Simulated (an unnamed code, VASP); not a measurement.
# NaBe2 in VASP and in the unnamed code

File INCAR:

```
PREC = Accurate ; ENCUT = 600
EDIFF = 1E-7 ; ISMEAR = 0
SIGMA = 0.1 ; LREAL = F
LASPH = T ; NELM = 80
ALGO = Fast ; ISIF = 3
LWAVE = F ; LCHARG = F
GGA = PE ; IBRION = 2
NSW = 90 ; EDIFFG = -0.04
```

File KPOINTS:

```
Automatic mesh
0
Gamma
  4 4 4
```

The input POSCAR:

```
NaBe2
1.0
    4.6058009134      0.0000000000      0.0000000000
    0.0000000000      4.6058009134      0.0000000000
    0.0000000000      0.0000000000      4.3527471357
Na Be
2 4
Direct
    0.0000000000      0.5000000000      0.2500000000
    0.5000000000      0.0000000000      0.7500000000
    0.0000000000      0.0000000000      0.3333333333
    0.5000000000      0.5000000000      0.3333333333
    0.0000000000      0.0000000000      0.6666666667
    0.5000000000      0.5000000000      0.6666666667
```

Input for the unnamed code:

```yaml
crystal:
  lattice:
    - [4.6058009134, 0.0, 0.0]
    - [0.0, 4.6058009134, 0.0]
    - [0.0, 0.0, 4.3527471357]
  atoms:
    - { symbol: Na, position: [0.0, 0.5, 0.25] }
    - { symbol: Na, position: [0.5, 0.0, 0.75] }
    - { symbol: Be, position: [0.0, 0.0, 0.3333333333] }
    - { symbol: Be, position: [0.5, 0.5, 0.3333333333] }
    - { symbol: Be, position: [0.0, 0.0, 0.6666666667] }
    - { symbol: Be, position: [0.5, 0.5, 0.6666666667] }
basis:
  ecutwfc: 420
kpoints:
  mp_grid: { grid: [4, 4, 4] }
hamiltonian:
  xc: pbe
scf:
  occupations: { method: gaussian, width: 0.1 }
  lower_state_search: "off"
output:
  forces: true
  stress: true
  eigenvalues: true
relax:
  adjacent_minimum: "off"
  f_tol: 0.04
  max_steps: 70
  cell: { stress_tol: 0.4 }
```

Alike in both runs: task relaxation of cell and atoms; functional PBE; k mesh 4 × 4 × 4; occupations gaussian, width 0.1 eV; no spin polarisation.

|  | VASP | unnamed code |
| --- | --- | --- |
| version | VASP 6.6.1 | unnamed code |
| potentials or method | VASP PAW PBE potentials, release 64 (Na_pv, Be), cutoff 600 eV | scalar-relativistic, plane waves, PAW |
| valence electrons in the cell | 22 | 26 |

|  | VASP | unnamed code | unnamed code less VASP |
| --- | --- | --- | --- |
| gap on the k mesh at the Fermi level, each at its own relaxed structure (eV) | none | none | - |
| relaxed volume (Å³/atom) | 20.65 | 20.45 | -0.197 |
| relaxed cell length with the largest relative difference (Å) | 5.466 | 5.433 | -0.0333 |

A gap of «none» marks a metal or a gap that the smearing closes. VASP's potentials hold 22 valence electrons a cell and the unnamed code's 26, so a difference there can come from the potentials and not from the codes.

The k mesh is coarse, so the values compare programs but aren't converged. Noted on VASP's run: the volume moved by over 15 %.

Run times:

|  | VASP | unnamed code |
| --- | --- | --- |
| wall time | not given | 27 s |
| run on | 1 core | 1 thread |
| processor | AMD EPYC 9R45 (Zen 5) | Arm Neoverse V2 |
| launch command | `mpirun -np 1 vasp_std > vasp.out` | `dft run input.yaml --threads 1 --pin off --max-ram 2560MiB --backend cpu --events-out ev --progress --plain --runs-dir out` |

Each time is that of a single run on a shared host, so it is rough. The unnamed code's time covers its whole relaxation, of 16 steps. The unnamed code was a development build. These times show the scale of the cost.
